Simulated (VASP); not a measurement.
# Ir (Fm-3m) in VASP: single point with PBEsol

Aim: the single point of Ir with PBEsol.

Everything below comes from runs of VASP 6.6.1. Logs are shortened: lines on timing, memory, paths and dates and some standing lists are left out, and cuts for length are marked.

## 1. The cell of the first run

It takes space group Fm-3m (No. 225, cubic). Conventional cell: a = 3.830 Å, b = 3.830 Å, c = 3.830 Å, α = 90.00°, β = 90.00°, γ = 90.00°. Within 3.6 Å of Ir (site symmetry m-3m) lie 12 Ir at 2.71 Å.

## 2. Single point, PBEsol

INCAR

```
  PREC = Accurate
  ENCUT = 560
  EDIFF = 1E-6
  ISMEAR = 0
  SIGMA = 0.1
  LREAL = F
  LASPH = T
  NELM = 120
  ALGO = Normal
  ISIF = 2
  LWAVE = F
  LCHARG = F
  GGA = PS
  NBANDS = 14
  GGA_COMPAT = F
```

KPOINTS

```
regular mesh
0
Gamma
  6 6 6
```

POSCAR

```
Ir
1.0
    0.0000000000      1.9150217760      1.9150217760
    1.9150217760      0.0000000000      1.9150217760
    1.9150217760      1.9150217760      0.0000000000
Ir
1
Direct
    0.0000000000      0.0000000000      0.0000000000
```

Potentials or basis: VASP PAW PBE potentials, release 64 (Ir_sv_GW).

Launch:

```console
cat potpaw_PBE.64/Ir_sv_GW/POTCAR > POTCAR
mpirun -np 1 vasp_std > vasp.out
```

OUTCAR:

```text
PREC = Accurate
   ENCUT = 560
   EDIFF = 1E-6
   ISMEAR = 0
   LREAL = F
   LASPH = T
   NELM = 120
   ISIF = 2
   GGA = PS

 ion  position               nearest neighbor table
   1  0.000  0.000  0.000-

  LATTYP: Found a face centered cubic cell.
 ALAT       =     3.8300435520

  Lattice vectors:

 A1 = (   0.0000000000,   1.9150217760,   1.9150217760)
 A2 = (   1.9150217760,   0.0000000000,   1.9150217760)
 A3 = (   1.9150217760,   1.9150217760,   0.0000000000)

Analysis of symmetry for initial positions (statically):
=====================================================================
 Subroutine PRICEL returns:
 Original cell was already a primitive cell.

 Routine SETGRP: Setting up the symmetry group for a
 face centered cubic supercell.

 Subroutine GETGRP returns: Found 48 space group operations
 (whereof 48 operations were pure point group operations)
 out of a pool of 48 trial point group operations.

The static configuration has the point symmetry O_h .

Analysis of symmetry for dynamics (positions and initial velocities):
=====================================================================
 Subroutine PRICEL returns:
 Original cell was already a primitive cell.

 Routine SETGRP: Setting up the symmetry group for a
 face centered cubic supercell.

 Subroutine GETGRP returns: Found 48 space group operations
 (whereof 48 operations were pure point group operations)
 out of a pool of 48 trial point group operations.

The dynamic configuration has the point symmetry O_h .

 Subroutine INISYM returns: Found 48 space group operations
 (whereof 48 operations are pure point group operations),
 and found     1 'primitive' translations

----------------------------------------------------------------------------------------

                                     Primitive cell

  volume of cell :      14.0460

  direct lattice vectors                    reciprocal lattice vectors
     0.000000000  1.915021776  1.915021776    -0.261093637  0.261093637  0.261093637
     1.915021776  0.000000000  1.915021776     0.261093637 -0.261093637  0.261093637
     1.915021776  1.915021776  0.000000000     0.261093637  0.261093637 -0.261093637

  length of vectors
     2.708249768  2.708249768  2.708249768     0.452227444  0.452227444  0.452227444

  position of ions in fractional coordinates (direct lattice)
     0.000000000  0.000000000  0.000000000

  ion indices of the primitive-cell ions
   primitive index   ion index
                 1           1

----------------------------------------------------------------------------------------

 KPOINTS: regular mesh

Automatic generation of k-mesh.
 Grid dimensions read from file:
 generate k-points for:    6    6    6

 Generating k-lattice:

  Cartesian coordinates                     Fractional coordinates (reciprocal lattice)
    -0.043515606  0.043515606  0.043515606     0.166666667  0.000000000  0.000000000
     0.043515606 -0.043515606  0.043515606     0.000000000  0.166666667  0.000000000
     0.043515606  0.043515606 -0.043515606     0.000000000  0.000000000  0.166666667

  Length of vectors
     0.075371241  0.075371241  0.075371241

  Shift w.r.t. Gamma in fractional coordinates (k-lattice)
     0.000000000  0.000000000  0.000000000

 Subroutine IBZKPT returns following result:
 ===========================================

 Found     16 irreducible k-points:

 Following reciprocal coordinates:
            Coordinates               Weight
  0.000000  0.000000  0.000000      1.000000
  0.166667  0.000000  0.000000      8.000000
  0.333333  0.000000  0.000000      8.000000
  0.500000  0.000000  0.000000      4.000000
  0.166667  0.166667  0.000000      6.000000
  0.333333  0.166667  0.000000     24.000000
[... 8 lines left out ...]
 -0.333333  0.333333  0.166667     24.000000
 -0.333333  0.500000  0.166667     12.000000
   k-points           NKPTS =     16   k-points in BZ     NKDIM =     16   number of bands    NBANDS=     14
   number of dos      NEDOS =    301   number of ions     NIONS =      1
   total plane-waves  NPLWV =  13824
   dimension x,y,z NGX =    24 NGY =   24 NGZ =   24
   dimension x,y,z NGXF=    48 NGYF=   48 NGZF=   48
   ions per type =               1
   NGX,Y,Z   is equivalent  to a cutoff of  14.73, 14.73, 14.73 a.u.
   NGXF,Y,Z  is equivalent  to a cutoff of  29.46, 29.46, 29.46 a.u.
 SYSTEM =  unknown system
   PREC   = accura    normal or accurate (medium, high low for compatibility)
   ISTART =      0    job   : 0-new  1-cont  2-samecut
   ICHARG =      2    charge: 1-file 2-atom 10-const
   ISPIN  =      1    spin polarized calculation?
   LNONCOLLINEAR =      F non collinear calculations
   LSORBIT =      F    spin-orbit coupling
   LASPH  =      T    aspherical Exc in radial PAW
   ENCUT  =  560.0 eV  41.16 Ry    6.42 a.u.   5.23  5.23  5.23*2*pi/ulx,y,z
   NELM   =    120;   NELMIN=  2; NELMDL= -5     # of ELM steps
   EDIFF  = 0.1E-05   stopping-criterion for ELM
   LREAL  =      F    real-space projection
   EDIFFG = 0.1E-04   stopping-criterion for IOM
   NSW    =      0    number of steps for IOM
   IBRION =     -1    ionic relax: 0-MD 1-quasi-New 2-CG
   NFREE  =      0    steps in history (QN), initial steepest desc. (CG)
   ISIF   =      2    stress and relaxation
   ISYM   =      2    0-nonsym 1-usesym 2-fastsym
   POTIM  = 0.5000    time-step for ionic-motion
   TEBEG  =    0.0;   TEEND  =   0.0 temperature during run
   PSTRESS=    0.0 pullay stress
   NELECT =      17.0000    total number of electrons
   NUPDOWN=      -1.0000    fix difference up-down
   EMIN   =  10.00;   EMAX   =-10.00  energy-range for DOS
   EFERMI =   0.00;   METHOD = LEGACY
   ISMEAR =     0;   SIGMA  =   0.10  broadening in eV -4-tet -1-fermi 0-gaus
   EFERMI_NEDOS =   21; number of points for ismear=-14 and -15
   IALGO  =     38    algorithm
   IMIX   =      4    mixing-type and parameters
     AMIX     =   0.40;   BMIX     =  1.00
     AMIX_MAG =   1.60;   BMIX_MAG =  1.00
  volume/ion in A,a.u.               =      14.05        94.79
  Fermi-wavevector in a.u.,A,eV,Ry     =   1.744646  3.296904 41.413292  3.043791
  Thomas-Fermi vector in A             =   2.816486
   LORBIT       =      0    0 simple, 1 ext, 2 COOP (PROOUT), +10 PAW based schemes
   GGA     = PS    functional components
   LHFCALC =     F    Hartree Fock is set to
   AEXX    =    0.0000 exact exchange contribution
   IVDW    =     0    specifies the selected vdW correction
   LEPSILON=     F    determine dielectric tensor
   LRPA    =     F    only Hartree local field effects (RPA)
 non-spin polarized calculation
 Gauss-broadening in eV      SIGMA  =   0.10
  energy-cutoff  :      560.00
  volume of cell :       14.05
 maximum number of plane-waves:       444
 NGX is ok and might be reduce to    24

 number of electron      17.0000000 magnetization

 Free energy of the ion-electron system (eV)
  ---------------------------------------------------
  ext. energy  EPLUGINS =         0.00000000
  ---------------------------------------------------
  free energy    TOTEN  =       -10.33948716 eV

  energy without entropy =      -10.33267091  energy(sigma->0) =      -10.33607904

 E-fermi :  12.4137     XC(G=0): -14.7569

 val. band max:       12.3347638670   @ k =   0.5000   0.3333   0.1667
 cond. band min:      12.6244191939   @ k =   0.3333   0.0000   0.0000
 fundamental gap:      0.2896553269
 Fermi energy:        12.4137001613

 k-point     1 :       0.0000    0.0000    0.0000
  band No.  band energies     occupation
      1     -80.2107      2.00000
      2     -36.5822      2.00000
      3     -36.5822      2.00000
      4     -36.5822      2.00000
      5       1.6246      2.00000
      6       8.9222      2.00000
      7       8.9222      2.00000
      8       8.9222      2.00000
      9      11.6503      2.00000
     10      11.6503      2.00000
     11      26.4523      0.00000
     12      31.9807      0.00000
     13      31.9807      0.00000
     14      31.9807      0.00000

 k-point     2 :       0.1667    0.0000    0.0000
  band No.  band energies     occupation
      1     -80.1941      2.00000
      2     -36.7900      2.00000
      3     -36.6108      2.00000
      4     -36.6108      2.00000
      5       2.7857      2.00000
      6       8.4319      2.00000
      7       9.3182      2.00000
      8       9.3182      2.00000
      9      11.4847      2.00000
     10      11.4847      2.00000
     11      28.0962      0.00000
     12      28.7586      0.00000
     13      33.9842      0.00000
     14      33.9842      0.00000

 k-point     3 :       0.3333    0.0000    0.0000
  band No.  band energies     occupation
      1     -80.1605      2.00000
      2     -37.1935      2.00000
      3     -36.6679      2.00000
      4     -36.6679      2.00000
      5       4.5286      2.00000
      6       9.1411      2.00000
      7       9.1411      2.00000
      8       9.3018      2.00000
      9      12.6244      0.00288
     10      12.6244      0.00288
     11      24.0396      0.00000
     12      27.8832      0.00000
     13      34.9655      0.00000
     14      34.9655      0.00000
[... 188 lines left out ...]
 k-point    15 :      -0.3333    0.3333    0.1667
  band No.  band energies     occupation
      1     -80.1269      2.00000
      2     -37.2121      2.00000
      3     -37.0129      2.00000
      4     -36.8130      2.00000
      5       6.9652      2.00000
      6       7.0034      2.00000
      7       8.5018      2.00000
      8      10.9302      2.00000
      9      13.5006      0.00000
     10      19.4886      0.00000
     11      19.7447      0.00000
     12      26.3092      0.00000
     13      27.8695      0.00000
     14      33.8093      0.00000

 k-point    16 :      -0.3333    0.5000    0.1667
  band No.  band energies     occupation
      1     -80.1215      2.00000
      2     -37.2307      2.00000
      3     -36.9996      2.00000
      4     -36.8876      2.00000
      5       5.9578      2.00000
      6       6.5600      2.00000
      7       9.7446      2.00000
      8      11.8351      2.00000
      9      14.3684      0.00000
     10      19.6886      0.00000
     11      21.2817      0.00000
     12      23.4526      0.00000
     13      26.1118      0.00000
     14      37.3373      0.00000

------------------------ aborting loop because EDIFF is reached ----------------------------------------

  FORCE on cell =-STRESS in cart. coord.  units (eV):
  Direction    XX          YY          ZZ          XY          YZ          ZX
  --------------------------------------------------------------------------------------
  -------------------------------------------------------------------------------------
  Total       -0.0798362     -0.0798362     -0.0798362      0.0000000     -0.0000000     -0.0000000
  in kB       -9.1066634     -9.1066634     -9.1066634      0.0000000     -0.0000000     -0.0000000
  external PRESSURE =      -9.1066634 kB  Pullay stress =       0.0000000 kB

 VOLUME and BASIS-vectors are now :
 -----------------------------------------------------------------------------
  energy-cutoff  :      560.00
  volume of cell :       14.05
      direct lattice vectors                 reciprocal lattice vectors
     0.000000000  1.915021776  1.915021776    -0.261093637  0.261093637  0.261093637
     1.915021776  0.000000000  1.915021776     0.261093637 -0.261093637  0.261093637
     1.915021776  1.915021776  0.000000000     0.261093637  0.261093637 -0.261093637

 POSITION                                       TOTAL-FORCE (eV/Angst)
 -----------------------------------------------------------------------------------
      0.00000      0.00000      0.00000        -0.000000     -0.000000     -0.000000
 -----------------------------------------------------------------------------------
    total drift:                                0.000000     -0.000000      0.000000

  FREE ENERGIE OF THE ION-ELECTRON SYSTEM (eV)
  ---------------------------------------------------
  free  energy   TOTEN  =       -10.3394871626 eV

  energy  without entropy=      -10.3326709139  energy(sigma->0) =      -10.33607904
```

Run time: 5.5 s. Hardware: 1 thread of Intel Xeon Platinum 8259CL at 2.50GHz (Skylake/Cascade Lake), shared host; peak memory 0.14 GiB.

Results:

```
Free energy            : -10.3395 eV
Pressure               : -0.9 GPa
Band gap on the k mesh : zero (an odd number of electrons rules out a gap without spin polarisation)
```

Caveat: the k points lie up to 0.47 Å⁻¹ apart, too coarse for converged energies and pressures of a metal; the PAW data sets were made with another functional, which shifts forces and pressure a little; spin-orbit coupling is left out, which moves the levels of the heavy elements.

The gap in the log of VASP goes by the Fermi energy; the results here count the filled bands.